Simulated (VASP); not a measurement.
# Te2Mo in VASP: single point with PBEsol+D3(BJ)

Aim: the single point of Te2Mo with PBEsol+D3(BJ).

Program: VASP 6.6.1. These are calculated values, not measurements. Logs are shortened: lines on timing, memory, paths and dates and some standing lists are left out, and cuts for length are marked.

## (1) The cell of the first run

The cell holds a sheet with vacuum, 3 atoms: a = 3.444 Å, b = 3.444 Å, c = 31.040 Å, α = 90.00°, β = 90.00°, γ = 120.00°.

## (2) Single point, PBEsol+D3(BJ)

File INCAR:

```
SYSTEM = Te2Mo
PREC = Accurate
ENCUT = 400
EDIFF = 1E-6
ISMEAR = 0
SIGMA = 0.03
LREAL = .FALSE.
LASPH = .TRUE.
NELM = 120
ALGO = Normal
ISIF = 2
LWAVE = .FALSE.
LCHARG = .FALSE.
LDIPOL = .TRUE.
IDIPOL = 3
DIPOL = 0.5 0.5 0.284
GGA = PS
IVDW = 12
NBANDS = 20
GGA_COMPAT = .FALSE.
NELMDL = -8
```

File KPOINTS:

```
regular mesh
0
G
  12 12 1
  0 0 0
```

File POSCAR:

```
Te2Mo
1.0
    3.4439769193      0.0000000000      0.0000000000
   -1.7219884597      2.9825715022      0.0000000000
    0.0000000000      0.0000000000     31.0400000020
Te Mo
2 1
Direct
    0.6666666667      0.3333333333      0.2253270962
    0.6666666667      0.3333333333      0.3423275429
    0.3333333333      0.6666666667      0.2838273196
```

Potentials or basis: VASP PAW PBE potentials, release 64 (Te, Mo_sv).

On the command line:

```sh
cat potpaw_PBE.64/Te/POTCAR potpaw_PBE.64/Mo_sv/POTCAR > POTCAR
mpirun -np 1 vasp_std > vasp.out
```

OUTCAR:

```text
SYSTEM = Te2Mo
   PREC = Accurate
   ENCUT = 400
   EDIFF = 1E-6
   ISMEAR = 0
   LREAL = .FALSE.
   LASPH = .TRUE.
   NELM = 120
   ISIF = 2
   GGA = PS
   IVDW = 12
   NELMDL = -8
 IVDW          = 12

 ion  position               nearest neighbor table
   1  0.667  0.333  0.225-   3 2.69   3 2.69   3 2.69   2 3.63
   2  0.667  0.333  0.342-   3 2.69   3 2.69   3 2.69   1 3.63
   3  0.333  0.667  0.284-   2 2.69   2 2.69   2 2.69   1 2.69   1 2.69   1 2.69

  LATTYP: Found a hexagonal cell.
 ALAT       =     3.4439769193
 C/A-ratio  =     9.0128362441

  Lattice vectors:

 A1 = (   3.4439769193,   0.0000000000,   0.0000000000)
 A2 = (  -1.7219884597,   2.9825715022,   0.0000000000)
 A3 = (   0.0000000000,   0.0000000000,  31.0400000020)

Analysis of symmetry for initial positions (statically):
=====================================================================
 Subroutine PRICEL returns:
 Original cell was already a primitive cell.

 Routine SETGRP: Setting up the symmetry group for a
 hexagonal supercell.

 Subroutine GETGRP returns: Found 12 space group operations
 (whereof  6 operations were pure point group operations)
 out of a pool of 24 trial point group operations.

The static configuration has the point symmetry C_3v.
 The point group associated with its full space group is D_3h.

Analysis of symmetry for dynamics (positions and initial velocities):
=====================================================================
 Subroutine PRICEL returns:
 Original cell was already a primitive cell.

 Routine SETGRP: Setting up the symmetry group for a
 hexagonal supercell.

 Subroutine GETGRP returns: Found 12 space group operations
 (whereof  6 operations were pure point group operations)
 out of a pool of 24 trial point group operations.

The dynamic configuration has the point symmetry C_3v.
 The point group associated with its full space group is D_3h.

 Subroutine INISYM returns: Found 12 space group operations
 (whereof  6 operations are pure point group operations),
 and found     1 'primitive' translations

----------------------------------------------------------------------------------------

                                     Primitive cell

  volume of cell :     318.8400

  direct lattice vectors                    reciprocal lattice vectors
     3.443976919  0.000000000  0.000000000     0.290361992  0.167640574  0.000000000
    -1.721988460  2.982571502  0.000000000     0.000000000  0.335281149  0.000000000
     0.000000000  0.000000000 31.040000002     0.000000000  0.000000000  0.032216495

  length of vectors
     3.443976919  3.443976919 31.040000002     0.335281149  0.335281149  0.032216495

  position of ions in fractional coordinates (direct lattice)
     0.666666667  0.333333333  0.225327096
     0.666666667  0.333333333  0.342327543
     0.333333333  0.666666667  0.283827320

  ion indices of the primitive-cell ions
   primitive index   ion index
                 1           1
                 2           2
                 3           3

----------------------------------------------------------------------------------------

 KPOINTS: regular mesh

Automatic generation of k-mesh.
 Grid dimensions read from file:
 generate k-points for:   12   12    1

 Generating k-lattice:

  Cartesian coordinates                     Fractional coordinates (reciprocal lattice)
     0.024196833  0.013970048  0.000000000     0.083333333 -0.000000000  0.000000000
     0.000000000  0.027940096  0.000000000     0.000000000  0.083333333  0.000000000
     0.000000000  0.000000000  0.032216495     0.000000000  0.000000000  1.000000000

  Length of vectors
     0.027940096  0.027940096  0.032216495

  Shift w.r.t. Gamma in fractional coordinates (k-lattice)
     0.000000000  0.000000000  0.000000000

 Subroutine IBZKPT returns following result:
 ===========================================

 Found     19 irreducible k-points:

 Following reciprocal coordinates:
            Coordinates               Weight
  0.000000  0.000000  0.000000      1.000000
  0.083333  0.000000  0.000000      6.000000
  0.166667  0.000000  0.000000      6.000000
  0.250000  0.000000  0.000000      6.000000
  0.333333  0.000000  0.000000      6.000000
  0.416667  0.000000  0.000000      6.000000
[... 11 lines left out ...]
  0.333333  0.250000  0.000000     12.000000
  0.333333  0.333333  0.000000      2.000000
   k-points           NKPTS =     19   k-points in BZ     NKDIM =     19   number of bands    NBANDS=     20
   number of dos      NEDOS =    301   number of ions     NIONS =      3
   total plane-waves  NPLWV = 120960
   dimension x,y,z NGX =    24 NGY =   24 NGZ =  210
   dimension x,y,z NGXF=    48 NGYF=   48 NGZF=  420
   ions per type =               2   1
   NGX,Y,Z   is equivalent  to a cutoff of  11.59, 11.59, 11.25 a.u.
   NGXF,Y,Z  is equivalent  to a cutoff of  23.17, 23.17, 22.49 a.u.
 SYSTEM =  Te2Mo
   PREC   = accura    normal or accurate (medium, high low for compatibility)
   ISTART =      0    job   : 0-new  1-cont  2-samecut
   ICHARG =      2    charge: 1-file 2-atom 10-const
   ISPIN  =      1    spin polarized calculation?
   LNONCOLLINEAR =      F non collinear calculations
   LSORBIT =      F    spin-orbit coupling
   LASPH  =      T    aspherical Exc in radial PAW
   ENCUT  =  400.0 eV  29.40 Ry    5.42 a.u.   5.62  5.62 50.62*2*pi/ulx,y,z
   NELM   =    120;   NELMIN=  2; NELMDL= -8     # of ELM steps
   EDIFF  = 0.1E-05   stopping-criterion for ELM
   LREAL  =      F    real-space projection
   EDIFFG = 0.1E-04   stopping-criterion for IOM
   NSW    =      0    number of steps for IOM
   IBRION =     -1    ionic relax: 0-MD 1-quasi-New 2-CG
   NFREE  =      0    steps in history (QN), initial steepest desc. (CG)
   ISIF   =      2    stress and relaxation
   ISYM   =      2    0-nonsym 1-usesym 2-fastsym
   POTIM  = 0.5000    time-step for ionic-motion
   TEBEG  =    0.0;   TEEND  =   0.0 temperature during run
   PSTRESS=    0.0 pullay stress
   NELECT =      26.0000    total number of electrons
   NUPDOWN=      -1.0000    fix difference up-down
   EMIN   =  10.00;   EMAX   =-10.00  energy-range for DOS
   EFERMI =   0.00;   METHOD = LEGACY
   ISMEAR =     0;   SIGMA  =   0.03  broadening in eV -4-tet -1-fermi 0-gaus
   EFERMI_NEDOS =   21; number of points for ismear=-14 and -15
   IALGO  =     38    algorithm
   IMIX   =      4    mixing-type and parameters
     AMIX     =   0.40;   BMIX     =  1.00
     AMIX_MAG =   1.60;   BMIX_MAG =  1.00
  volume/ion in A,a.u.               =     106.28       717.21
  Fermi-wavevector in a.u.,A,eV,Ry     =   0.709918  1.341551  6.857118  0.503984
  Thomas-Fermi vector in A             =   1.796628
   LORBIT       =      0    0 simple, 1 ext, 2 COOP (PROOUT), +10 PAW based schemes
   GGA     = PS    functional components
   LHFCALC =     F    Hartree Fock is set to
   AEXX    =    0.0000 exact exchange contribution
   IVDW    =    12    specifies the selected vdW correction
   LEPSILON=     F    determine dielectric tensor
   LRPA    =     F    only Hartree local field effects (RPA)
 non-spin polarized calculation
 Gauss-broadening in eV      SIGMA  =   0.03
  energy-cutoff  :      400.00
  volume of cell :      318.84
 maximum number of plane-waves:      5843
 NGX is ok and might be reduce to    24

 dipolmoment           0.000000      0.000000     -0.000005 electrons x Angstroem

 number of electron      25.9999999 magnetization

 dipolmoment           0.000000      0.000000      0.000001 electrons x Angstroem

 Free energy of the ion-electron system (eV)
  ---------------------------------------------------
  ext. energy  EPLUGINS =         0.00000000
  ---------------------------------------------------
  free energy    TOTEN  =       -19.59830725 eV

  energy without entropy =      -19.59830725  energy(sigma->0) =      -19.59830725

 E-fermi :  -1.5838     XC(G=0):  -2.7923

 val. band max:       -1.8983819578   @ k =   0.3333   0.3333   0.0000
 cond. band min:      -0.6267302425   @ k =   0.2500   0.1667   0.0000
 fundamental gap:      1.2716517154
 Fermi energy:        -1.5838437501

 k-point     1 :       0.0000    0.0000    0.0000
  band No.  band energies     occupation
      1     -62.3864      2.00000
      2     -36.6356      2.00000
      3     -36.4373      2.00000
      4     -36.4373      2.00000
      5     -14.8418      2.00000
      6     -13.8852      2.00000
[... 12 lines left out ...]
     19       2.6224      0.00000
     20       3.0493      0.00000

 k-point     2 :       0.0833    0.0000    0.0000
  band No.  band energies     occupation
      1     -62.3855      2.00000
      2     -36.6331      2.00000
      3     -36.4486      2.00000
      4     -36.4400      2.00000
      5     -14.7352      2.00000
      6     -13.8101      2.00000
[... 12 lines left out ...]
     19       2.7465      0.00000
     20       3.1700      0.00000

 k-point     3 :       0.1667    0.0000    0.0000
  band No.  band energies     occupation
      1     -62.3831      2.00000
      2     -36.6263      2.00000
      3     -36.4793      2.00000
      4     -36.4470      2.00000
      5     -14.4243      2.00000
      6     -13.5910      2.00000
[... 12 lines left out ...]
     19       3.1065      0.00000
     20       3.5189      0.00000

 k-point     4 :       0.2500    0.0000    0.0000
  band No.  band energies     occupation
      1     -62.3797      2.00000
      2     -36.6169      2.00000
      3     -36.5207      2.00000
      4     -36.4567      2.00000
      5     -13.9392      2.00000
      6     -13.2513      2.00000
[... 314 lines left out ...]
 k-point    18 :       0.3333    0.2500    0.0000
  band No.  band energies     occupation
      1     -62.3718      2.00000
      2     -36.5948      2.00000
      3     -36.5744      2.00000
      4     -36.5233      2.00000
      5     -12.2982      2.00000
      6     -12.1294      2.00000
[... 12 lines left out ...]
     19       4.1709      0.00000
     20       5.2534      0.00000

 k-point    19 :       0.3333    0.3333    0.0000
  band No.  band energies     occupation
      1     -62.3713      2.00000
      2     -36.5936      2.00000
      3     -36.5624      2.00000
      4     -36.5422      2.00000
      5     -12.1794      2.00000
      6     -12.0454      2.00000
[... 12 lines left out ...]
     19       3.3580      0.00000
     20       5.4389      0.00000

------------------------ aborting loop because EDIFF is reached ----------------------------------------

 vacuum level on the upper side and lower side of the slab       (xc-potential included)        -0.008        -0.008

 Edisp (eV)   -1.07952

 E8    (eV) :    -0.7642

  FORCE on cell =-STRESS in cart. coord.  units (eV):
  Direction    XX          YY          ZZ          XY          YZ          ZX
  --------------------------------------------------------------------------------------
  -------------------------------------------------------------------------------------
  Total      -0.02700    -0.02700     0.01162     0.00000     0.00000     0.00000
  in kB      -0.13568    -0.13568     0.05841     0.00000     0.00000     0.00000
  external pressure =       -0.07 kB  Pullay stress =        0.00 kB

 VOLUME and BASIS-vectors are now :
 -----------------------------------------------------------------------------
  energy-cutoff  :      400.00
  volume of cell :      318.84
      direct lattice vectors                 reciprocal lattice vectors
     3.443976919  0.000000000  0.000000000     0.290361992  0.167640574  0.000000000
    -1.721988460  2.982571502  0.000000000     0.000000000  0.335281149  0.000000000
     0.000000000  0.000000000 31.040000002     0.000000000  0.000000000  0.032216495

 POSITION                                       TOTAL-FORCE (eV/Angst)
 -----------------------------------------------------------------------------------
      1.72199      0.99419      6.99415        -0.000000      0.000000     -0.032248
      1.72199      0.99419     10.62585        -0.000000      0.000000      0.032248
     -0.00000      1.98838      8.81000         0.000000     -0.000000     -0.000000
 -----------------------------------------------------------------------------------
    total drift:                                0.000000     -0.000000     -0.000035

  FREE ENERGIE OF THE ION-ELECTRON SYSTEM (eV)
  ---------------------------------------------------
  free  energy   TOTEN  =       -20.6778276295 eV

  energy  without entropy=      -20.6778276295  energy(sigma->0) =      -20.67782763

 vacuum level on the upper side and lower side of the slab         2.991         2.991
```

It took 97 s on 1 thread of Intel Xeon 8481C, shared host; peak memory 0.39 GiB.

Results:

```yaml
Free_energy: -20.6778 eV
Largest_force: 0.032 eV/Å
Band_gap_on_the_k_mesh: 1.27 eV (least direct gap 1.32 eV)
Dispersion_energy_per_atom: -0.360 eV
```

Forces in eV/Å, atoms in the order of the input:
```
Te   0.000  0.000 -0.032
Te   0.000  0.000  0.032
Mo   0.000  0.000  0.000
```

Levels at points of the mesh, in eV from the valence-band top:
```tsv
k point	band 10	band 11	band 12	band 13	band 14	band 15	band 16	band 17
(0.00, 0.00, 0.00)	-1.58	-0.76	-0.76	-0.70	3.45	3.45	3.75	3.75
(0.50, 0.00, 0.00)	-2.29	-1.79	-0.82	-0.08	1.65	1.89	3.41	3.91
```

Caveat: the PAW data sets were made with another functional, which shifts forces and pressure a little; spin-orbit coupling is left out, which moves the levels of the heavy elements.
